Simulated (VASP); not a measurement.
# Ga2S (C222) in VASP: notebook

Runs on Ga2S. Level: PBE. Tasks: single point, relaxation of cell and atoms.

Everything below comes from runs of VASP 6.6.1. Logs are shortened: lines on timing, memory, paths and dates and some standing lists are left out, and cuts for length are marked.

## 1. The cell of the first run

The structure is orthorhombic, space group C222 (No. 21). Conventional cell: a = 4.315 Å, b = 6.289 Å, c = 4.604 Å, α = 90.00°, β = 90.00°, γ = 90.00°. Ga (site symmetry 2) has 4 S at 2.50 to 3.54 Å and 4 Ga at 2.55 to 3.42 Å within 3.6 Å. S (site symmetry 222) has 4 Ga at 2.50 Å within 3.3 Å.

The cell was generated, and may not be a known phase.

## 2. Single point, PBE

File INCAR:

```
SYSTEM = Ga2S
PREC     = Accurate       ! precision mode
ENCUT    = 520            ! plane-wave cutoff, eV
EDIFF    = 1E-6           ! SCF threshold, eV
ISMEAR   = 0              ! smearing method
SIGMA    = 0.15           ! smearing width, eV
LREAL    = .False.        ! projectors in reciprocal space
LASPH    = .True.         ! aspherical terms in the spheres
NELM     = 80             ! most SCF steps
ALGO     = Normal         ! electronic algorithm
ISIF     = 2              ! what is computed and relaxed
LWAVE    = .False.        ! write WAVECAR
LCHARG   = .False.        ! write CHGCAR
GGA      = PE             ! functional
NBANDS   = 23             ! bands
```

File KPOINTS:

```
regular mesh
0
Gamma
  4 4 3
  0 0 0
```

File POSCAR:

```
Ga2S
1.0
    2.1572887648     -3.1444265141      0.0000000000
    2.1572887648      3.1444265141      0.0000000000
    0.0000000000      0.0000000000      4.6043535555
Ga S
2 1
Direct
    0.0000000000      0.5000000000      0.3528412100
    0.5000000000      0.0000000000      0.6471587900
    0.0000000000      0.0000000000      0.0000000000
```

Potentials or basis: VASP PAW PBE potentials, release 64 (Ga_d, S).

Command:

```bash
$ cat potpaw_PBE.64/Ga_d/POTCAR potpaw_PBE.64/S/POTCAR > POTCAR
$ mpirun -np 1 vasp_std > vasp.out
```

OUTCAR:

```text
SYSTEM = Ga2S
   PREC = Accurate
   ENCUT = 520
   EDIFF = 1E-6
   ISMEAR = 0
   LREAL = .False.
   LASPH = .True.
   NELM = 80
   ISIF = 2
   GGA = PE

 ion  position               nearest neighbor table
   1  0.000  0.500  0.353-   3 2.50   3 2.50   2 2.55   2 2.55
   2  0.500  0.000  0.647-   3 2.50   3 2.50   1 2.55   1 2.55
   3  0.000  0.000  0.000-   1 2.50   2 2.50   1 2.50   2 2.50

  LATTYP: Found a base centered orthorhombic cell.
 ALAT       =     4.3145775296
 B/A-ratio  =     1.4575825756
 C/A-ratio  =     1.0671620857

  Lattice vectors:

 A1 = (   2.1572887648,  -3.1444265141,   0.0000000000)
 A2 = (   2.1572887648,   3.1444265141,   0.0000000000)
 A3 = (   0.0000000000,   0.0000000000,   4.6043535555)

Analysis of symmetry for initial positions (statically):
=====================================================================
 Subroutine PRICEL returns:
 Original cell was already a primitive cell.

 Routine SETGRP: Setting up the symmetry group for a
 base centered orthorhombic supercell.

 Subroutine GETGRP returns: Found  4 space group operations
 (whereof  4 operations were pure point group operations)
 out of a pool of  8 trial point group operations.

The static configuration has the point symmetry D_2 .

Analysis of symmetry for dynamics (positions and initial velocities):
=====================================================================
 Subroutine PRICEL returns:
 Original cell was already a primitive cell.

 Routine SETGRP: Setting up the symmetry group for a
 base centered orthorhombic supercell.

 Subroutine GETGRP returns: Found  4 space group operations
 (whereof  4 operations were pure point group operations)
 out of a pool of  8 trial point group operations.

The dynamic configuration has the point symmetry D_2 .

 Subroutine INISYM returns: Found  4 space group operations
 (whereof  4 operations are pure point group operations),
 and found     1 'primitive' translations

----------------------------------------------------------------------------------------

                                     Primitive cell

  volume of cell :      62.4667

  direct lattice vectors                    reciprocal lattice vectors
     2.157288765 -3.144426514  0.000000000     0.231772403 -0.159011507  0.000000000
     2.157288765  3.144426514  0.000000000     0.231772403  0.159011507  0.000000000
     0.000000000  0.000000000  4.604353556     0.000000000  0.000000000  0.217185754

  length of vectors
[... 71 lines left out ...]
   ENCUT  =  520.0 eV  38.22 Ry    6.18 a.u.   7.09  7.09  8.56*2*pi/ulx,y,z
   NELM   =     80;   NELMIN=  2; NELMDL= -5     # of ELM steps
   EDIFF  = 0.1E-05   stopping-criterion for ELM
   LREAL  =      F    real-space projection
   EDIFFG = 0.1E-04   stopping-criterion for IOM
   NSW    =      0    number of steps for IOM
   IBRION =     -1    ionic relax: 0-MD 1-quasi-New 2-CG
   NFREE  =      0    steps in history (QN), initial steepest desc. (CG)
   ISIF   =      2    stress and relaxation
   ISYM   =      2    0-nonsym 1-usesym 2-fastsym
   POTIM  = 0.5000    time-step for ionic-motion
   TEBEG  =    0.0;   TEEND  =   0.0 temperature during run
   PSTRESS=    0.0 pullay stress
   NELECT =      32.0000    total number of electrons
   NUPDOWN=      -1.0000    fix difference up-down
   EMIN   =  10.00;   EMAX   =-10.00  energy-range for DOS
   EFERMI =   0.00;   METHOD = LEGACY
   ISMEAR =     0;   SIGMA  =   0.15  broadening in eV -4-tet -1-fermi 0-gaus
   EFERMI_NEDOS =   21; number of points for ismear=-14 and -15
   IALGO  =     38    algorithm
   IMIX   =      4    mixing-type and parameters
     AMIX     =   0.40;   BMIX     =  1.00
     AMIX_MAG =   1.60;   BMIX_MAG =  1.00
  volume/ion in A,a.u.               =      20.82       140.52
  Fermi-wavevector in a.u.,A,eV,Ry     =   1.309912  2.475374 23.345811  1.715869
  Thomas-Fermi vector in A             =   2.440478
   LORBIT       =      0    0 simple, 1 ext, 2 COOP (PROOUT), +10 PAW based schemes
   GGA     = PE    functional components
   LHFCALC =     F    Hartree Fock is set to
   AEXX    =    0.0000 exact exchange contribution
   IVDW    =     0    specifies the selected vdW correction
   LEPSILON=     F    determine dielectric tensor
   LRPA    =     F    only Hartree local field effects (RPA)
 non-spin polarized calculation
 Gauss-broadening in eV      SIGMA  =   0.15
  energy-cutoff  :      520.00
  volume of cell :       62.47
 maximum number of plane-waves:      1700
   NGX = 15   NGY = 15   NGZ = 17

 number of electron      32.0000020 magnetization

 Free energy of the ion-electron system (eV)
  ---------------------------------------------------
  ext. energy  EPLUGINS =         0.00000000
  ---------------------------------------------------
  free energy    TOTEN  =       -10.66169994 eV

  energy without entropy =      -10.64774596  energy(sigma->0) =      -10.65472295

 E-fermi :   5.1291     XC(G=0): -10.0306

 val. band max:        5.0724662279   @ k =  -0.2500   0.2500   0.3333
 cond. band min:       5.2857233481   @ k =   0.5000   0.5000   0.0000
 fundamental gap:      0.2132571202
 Fermi energy:         5.1290823532

 k-point     1 :       0.0000    0.0000    0.0000
  band No.  band energies     occupation
      1     -10.4052      2.00000
      2     -10.3105      2.00000
      3     -10.2751      2.00000
      4     -10.2163      2.00000
      5     -10.1695      2.00000
      6     -10.1433      2.00000
[... 353 lines left out ...]
     22      13.3654      0.00000
     23      14.8888      0.00000

------------------------ aborting loop because EDIFF is reached ----------------------------------------

  FORCE on cell =-STRESS in cart. coord.  units (eV):
  Direction    XX          YY          ZZ          XY          YZ          ZX
  --------------------------------------------------------------------------------------
  -------------------------------------------------------------------------------------
  Total        0.2494384      0.0997528      0.0943157      0.0000000      0.0000000      0.0000000
  in kB        6.3977237      2.5585099      2.4190567      0.0000000      0.0000000      0.0000000
  external PRESSURE =       3.7917635 kB  Pullay stress =       0.0000000 kB

 VOLUME and BASIS-vectors are now :
 -----------------------------------------------------------------------------
  energy-cutoff  :      520.00
  volume of cell :       62.47
      direct lattice vectors                 reciprocal lattice vectors
     2.157288765 -3.144426514  0.000000000     0.231772403 -0.159011507  0.000000000
     2.157288765  3.144426514  0.000000000     0.231772403  0.159011507  0.000000000
     0.000000000  0.000000000  4.604353556     0.000000000  0.000000000  0.217185754

 POSITION                                       TOTAL-FORCE (eV/Angst)
 -----------------------------------------------------------------------------------
      1.07864      1.57221      1.62461         0.000000      0.000000      0.039051
      1.07864     -1.57221      2.97975         0.000000      0.000000     -0.039051
      0.00000      0.00000      0.00000        -0.000000     -0.000000      0.000000
 -----------------------------------------------------------------------------------
    total drift:                                0.000000      0.000000     -0.000000

  FREE ENERGIE OF THE ION-ELECTRON SYSTEM (eV)
  ---------------------------------------------------
  free  energy   TOTEN  =       -10.6616999383 eV

  energy  without entropy=      -10.6477459570  energy(sigma->0) =      -10.65472295
```

OSZICAR:

```text
N       E                     dE             d eps       ncg     rms          rms(c)
DAV:   1     0.207450666567E+03    0.20745E+03   -0.15483E+04   651   0.225E+03
DAV:   2     0.128897316585E+02   -0.19456E+03   -0.18362E+03   686   0.466E+02
DAV:   3    -0.101064536853E+02   -0.22996E+02   -0.22341E+02   749   0.117E+02
DAV:   4    -0.108610339328E+02   -0.75458E+00   -0.75329E+00   773   0.225E+01
DAV:   5    -0.108827777016E+02   -0.21744E-01   -0.21738E-01   802   0.336E+00    0.688E+00
DAV:   6    -0.106831307373E+02    0.19965E+00   -0.26626E-01   918   0.959E+00    0.438E+00
DAV:   7    -0.106612970549E+02    0.21834E-01   -0.13849E-01   851   0.273E+00    0.142E+00
DAV:   8    -0.106614884469E+02   -0.19139E-03   -0.15418E-02   812   0.131E+00    0.322E-01
DAV:   9    -0.106617091777E+02   -0.22073E-03   -0.24540E-03   864   0.511E-01    0.126E-01
DAV:  10    -0.106616655078E+02    0.43670E-04   -0.31285E-04   812   0.164E-01    0.266E-02
DAV:  11    -0.106616982939E+02   -0.32786E-04   -0.55313E-05   765   0.683E-02    0.239E-02
DAV:  12    -0.106616993945E+02   -0.11007E-05   -0.73470E-06   833   0.284E-02    0.135E-02
DAV:  13    -0.106616999383E+02   -0.54379E-06   -0.15968E-06   601   0.988E-03
   1 F= -.10661700E+02 E0= -.10654723E+02  d E =-.139540E-01
```

Run time: 15 s. Hardware: 1 thread of Intel Xeon Platinum 8259CL at 2.50GHz (Skylake/Cascade Lake), shared host; peak memory 0.17 GiB.

What came out:

* Free energy: -10.6617 eV
* Pressure: 0.4 GPa
* Largest force: 0.039 eV/Å
* Band gap on the k mesh: zero (bands 16 and 17 overlap by 1.93 eV)

Forces on the atoms (eV/Å):
```
Ga   0.000  0.000  0.039
Ga   0.000  0.000 -0.039
S    0.000  0.000  0.000
```

Caveat: the k points lie up to 0.45 Å⁻¹ apart, too coarse for converged energies and pressures of a metal.

## 3. Relaxation of cell and atoms, PBE

This run uses another cell than the first one, of 19.04 Å³/atom.

File INCAR:

```
ALGO = Normal ; EDIFF = 1E-6
EDIFFG = -0.08 ; ENCUT = 600
GGA = PE ; IBRION = 2
ISIF = 3 ; ISMEAR = 0
LASPH = T ; LCHARG = F
LREAL = F ; LWAVE = F
NELM = 100 ; NSW = 36
PREC = Accurate ; SIGMA = 0.15
```

File KPOINTS:

```
k-points
0
Gamma
  4 4 3
```

File POSCAR:

```
Ga2S
1.0
    1.9567095600     -2.6970585800      0.0000000000
    1.9567095600      2.6970585800      0.0000000000
    0.0000000000      0.0000000000      5.4118944500
Ga S
2 1
Direct
    0.0000000000      0.5000000000      0.2645697600
    0.5000000000      0.0000000000      0.7354302400
    0.0000000000      0.0000000000      0.0000000000
```

Potentials or basis: VASP PAW PBE potentials, release 64 (Ga_d, S).

Command:

```bash
$ cat potpaw_PBE.64/Ga_d/POTCAR potpaw_PBE.64/S/POTCAR > POTCAR
$ mpirun -np 1 vasp_std > vasp.out
```

OUTCAR:

```text
EDIFF = 1E-6
   EDIFFG = -0.08
   ENCUT = 600
   GGA = PE
   IBRION = 2
   ISIF = 3
   ISMEAR = 0
   LASPH = T
   LREAL = F
   NELM = 100
   NSW = 36
   PREC = Accurate

 ion  position               nearest neighbor table
   1  0.000  0.500  0.265-   3 2.20   3 2.20
   2  0.500  0.000  0.735-   3 2.20   3 2.20
   3  0.000  0.000  0.000-   1 2.20   2 2.20   1 2.20   2 2.20

  LATTYP: Found a base centered orthorhombic cell.
 ALAT       =     3.9134191200
 B/A-ratio  =     1.3783642883
 C/A-ratio  =     1.3829069374

  Lattice vectors:

 A1 = (   1.9567095600,  -2.6970585800,   0.0000000000)
 A2 = (   1.9567095600,   2.6970585800,   0.0000000000)
 A3 = (   0.0000000000,   0.0000000000,   5.4118944500)

[... 174 lines left out ...]
  -------------------------------------------------------------------------------------
  Total        5.0112976      7.2691932      9.2339500      0.0000000      0.0000000      0.0000000
  in kB      140.5609614    203.8922565    259.0013569      0.0000000      0.0000000      0.0000000
  external PRESSURE =     201.1515249 kB  Pullay stress =       0.0000000 kB
[... 753 lines left out ...]
     19       7.3932      0.00000
     20       9.0743      0.00000

[... ionic steps 4 to 16 ...]

--------------------------------------- Ionic step       17  -------------------------------------------

 number of electron      32.0000013 magnetization

------------------------ aborting loop because EDIFF is reached ----------------------------------------
[... 69 lines left out ...]
--------------------------------------- Ionic step       19  -------------------------------------------

 number of electron      31.9999983 magnetization

 Free energy of the ion-electron system (eV)
  ---------------------------------------------------
  ext. energy  EPLUGINS =         0.00000000
  ---------------------------------------------------
  free energy    TOTEN  =       -10.66648639 eV

  energy without entropy =      -10.65465205  energy(sigma->0) =      -10.66056922

 E-fermi :   4.8740     XC(G=0):  -9.9554

 val. band max:        4.7852025287   @ k =  -0.2500   0.2500   0.3333
 cond. band min:       4.9488606711   @ k =   0.5000   0.2500   0.0000
 fundamental gap:      0.1636581424
 Fermi energy:         4.8739662603
[... 350 lines left out ...]
  FREE ENERGIE OF THE ION-ELECTRON SYSTEM (eV)
  ---------------------------------------------------
  free  energy   TOTEN  =       -10.6664863911 eV

  energy  without entropy=      -10.6546520499  energy(sigma->0) =      -10.66056922

 reached required accuracy - stopping structural energy minimisation
```

OSZICAR:

```text
N       E                     dE             d eps       ncg     rms          rms(c)
DAV:   1     0.205937179654E+03    0.20594E+03   -0.17227E+04   560   0.294E+03
DAV:   2     0.109580559572E+02   -0.19498E+03   -0.18877E+03   624   0.477E+02
DAV:   3    -0.843008110409E+01   -0.19388E+02   -0.18883E+02   620   0.127E+02
[... 173 lines left out ...]
DAV:   3    -0.106669646900E+02    0.47044E-02   -0.80256E-03   796   0.134E+00    0.120E-01
DAV:   4    -0.106665566192E+02    0.40807E-03   -0.12350E-03   612   0.362E-01    0.549E-02
DAV:   5    -0.106664888032E+02    0.67816E-04   -0.14777E-04   772   0.113E-01    0.153E-02
DAV:   6    -0.106664871310E+02    0.16721E-05   -0.19659E-05   632   0.573E-02    0.109E-02
DAV:   7    -0.106664863911E+02    0.73994E-06   -0.14932E-06   408   0.154E-02
  19 F= -.10666486E+02 E0= -.10660569E+02  d E =-.143237E-02
```

Run time: 5.5 min. Hardware: 1 thread of Intel Xeon Platinum 8259CL at 2.50GHz (Skylake/Cascade Lake), shared host; peak memory 0.2 GiB.

Results:

```yaml
Free_energy: -10.6665 eV
Relaxed_volume: 21.12 Å³/atom
Relaxed_cell: a = 3.827 Å, b = 3.827 Å, c = 4.565 Å, α = 90.00°, β = 90.00°, γ = 108.60°
Space_group_after_relaxing_to_0.1_Å: C222 (No. 21)
Energy_gained_by_relaxing: 555.7 meV/atom
Ionic_steps: 19
Pressure_after_relaxing: 0.0 GPa
Largest_force_after_relaxing: 0.061 eV/Å
Band_gap_on_the_k_mesh: zero (bands 16 and 17 overlap by 1.66 eV)
```

Forces in eV/Å, atoms in the order of the input:
```
Ga   0.000  0.000  0.061
Ga   0.000  0.000 -0.061
S    0.000  0.000  0.000
```

The path:
```csv
step,energy change (eV),largest force (eV/Å),pressure (GPa),volume (Å³)
1,0.0000,4.2055,20.12,57.12
2,-1.1466,0.6589,-3.80,79.18
3,-1.3076,0.3028,-0.74,71.75
4,-1.3077,0.3532,-0.59,71.44
5,-1.3413,0.4138,-0.72,70.75
6,-1.4369,0.5409,-0.47,68.59
7,-1.5297,0.8202,1.53,63.85
8,-1.5533,0.7376,1.13,63.82
9,-1.6126,0.4672,0.46,63.69
10,-1.6578,0.1757,-0.39,63.33
11,-1.6592,0.0529,-0.52,63.41
12,-1.6593,0.0752,-0.31,63.39
13,-1.6609,0.0964,-0.20,63.19
14,-1.6614,0.1111,-0.10,63.07
15,-1.6615,0.1411,0.14,62.81
16,-1.6616,0.1254,0.03,62.94
17,-1.6636,0.0757,0.12,62.93
18,-1.6658,0.0491,0.42,62.91
19,-1.6672,0.0608,0.04,63.37
```

Final structure:
```
Ga S
1.0
     2.23347   -3.10794    0.00000
     2.23347    3.10794    0.00000
     0.00000    0.00000    4.56454
Ga S
2 1
Direct
  0.00000 0.50000 0.35692
  0.50000 0.00000 0.64308
  0.00000 0.00000 0.00000
```

Caveat: the k points lie up to 0.46 Å⁻¹ apart in the final cell, too coarse for converged energies and pressures of a metal; a cell axis changed by over 15 % at a fixed basis, so the end point is rough; the relaxation stopped at a loose force limit of 0.08 eV/Å, so its end isn't a converged minimum.

## 4. Single point, PBE

This run uses another cell than the first one, of 20.99 Å³/atom.

File INCAR:

```
SYSTEM = Ga2S
PREC     = Accurate       ! precision mode
ENCUT    = 520            ! plane-wave cutoff, eV
EDIFF    = 1E-7           ! SCF threshold, eV
ISMEAR   = 0              ! smearing method
SIGMA    = 0.1            ! smearing width, eV
LREAL    = .False.        ! projectors in reciprocal space
LASPH    = .True.         ! aspherical terms in the spheres
NELM     = 80             ! most SCF steps
ALGO     = Normal         ! electronic algorithm
ISIF     = 2              ! what is computed and relaxed
LWAVE    = .False.        ! write WAVECAR
LCHARG   = .False.        ! write CHGCAR
GGA      = PE             ! functional
NBANDS   = 23             ! bands
```

File KPOINTS:

```
Automatic mesh
0
Gamma
  10 10 8
  0 0 0
```

File POSCAR:

```
Ga2S
1.0
    2.1943413358     -3.0130958054      0.0000000000
    2.1943413358      3.0130958054      0.0000000000
    0.0000000000      0.0000000000      4.7620888995
Ga S
2 1
Direct
    0.0000000000      0.5000000000      0.3522188219
    0.5000000000      0.0000000000      0.6477811781
    0.0000000000      0.0000000000      0.0000000000
```

Potentials or basis: VASP PAW PBE potentials, release 64 (Ga_d, S).

Command:

```bash
$ cat potpaw_PBE.64/Ga_d/POTCAR potpaw_PBE.64/S/POTCAR > POTCAR
$ mpirun -np 1 vasp_std > vasp.out
```

OUTCAR:

```text
SYSTEM = Ga2S
   PREC = Accurate
   ENCUT = 520
   EDIFF = 1E-7
   ISMEAR = 0
   LREAL = .False.
   LASPH = .True.
   NELM = 80
   ISIF = 2
   GGA = PE

 ion  position               nearest neighbor table
   1  0.000  0.500  0.352-   3 2.51   3 2.51   2 2.61   2 2.61
   2  0.500  0.000  0.648-   3 2.51   3 2.51   1 2.61   1 2.61
   3  0.000  0.000  0.000-   1 2.51   2 2.51   1 2.51   2 2.51

  LATTYP: Found a base centered orthorhombic cell.
 ALAT       =     4.3886826716
 B/A-ratio  =     1.3731208341
 C/A-ratio  =     1.0850838978

  Lattice vectors:
[... 815 lines left out ...]

  FORCE on cell =-STRESS in cart. coord.  units (eV):
  Direction    XX          YY          ZZ          XY          YZ          ZX
  --------------------------------------------------------------------------------------
  -------------------------------------------------------------------------------------
  Total        0.0309828      0.0160498      0.0412958      0.0000000      0.0000000      0.0000000
  in kB        0.7882912      0.4083527      1.0506843      0.0000000      0.0000000      0.0000000
  external PRESSURE =       0.7491094 kB  Pullay stress =       0.0000000 kB

 VOLUME and BASIS-vectors are now :
 -----------------------------------------------------------------------------
  energy-cutoff  :      520.00
  volume of cell :       62.97
      direct lattice vectors                 reciprocal lattice vectors
     2.194341336 -3.013095805  0.000000000     0.227858807 -0.165942284  0.000000000
     2.194341336  3.013095805  0.000000000     0.227858807  0.165942284  0.000000000
     0.000000000  0.000000000  4.762088900     0.000000000  0.000000000  0.209991880

 POSITION                                       TOTAL-FORCE (eV/Angst)
 -----------------------------------------------------------------------------------
      1.09717      1.50655      1.67730         0.000000     -0.000000      0.006798
      1.09717     -1.50655      3.08479         0.000000      0.000000     -0.006798
      0.00000      0.00000      0.00000         0.000000      0.000000      0.000000
 -----------------------------------------------------------------------------------
    total drift:                                0.000000      0.000000      0.000000

  FREE ENERGIE OF THE ION-ELECTRON SYSTEM (eV)
  ---------------------------------------------------
  free  energy   TOTEN  =       -10.7134459105 eV

  energy  without entropy=      -10.7107001128  energy(sigma->0) =      -10.71207301
```

Run time: 2.8 min. Hardware: 1 thread of Intel Xeon Platinum 8259CL at 2.50GHz (Skylake/Cascade Lake), shared host; peak memory 0.31 GiB.

What came out:

| Quantity | Value |
| --- | --- |
| Free energy | -10.7134 eV |
| Pressure | 0.1 GPa |
| Largest force | 0.007 eV/Å |
| Band gap on the k mesh | zero (bands 16 and 17 overlap by 3.04 eV) |

Forces on the atoms (eV/Å):
```
Ga   0.000  0.000  0.007
Ga   0.000  0.000 -0.007
S    0.000  0.000  0.000
```

[end of part 1 of 2]

The gap in the log of VASP goes by the Fermi energy; the results here count the filled bands.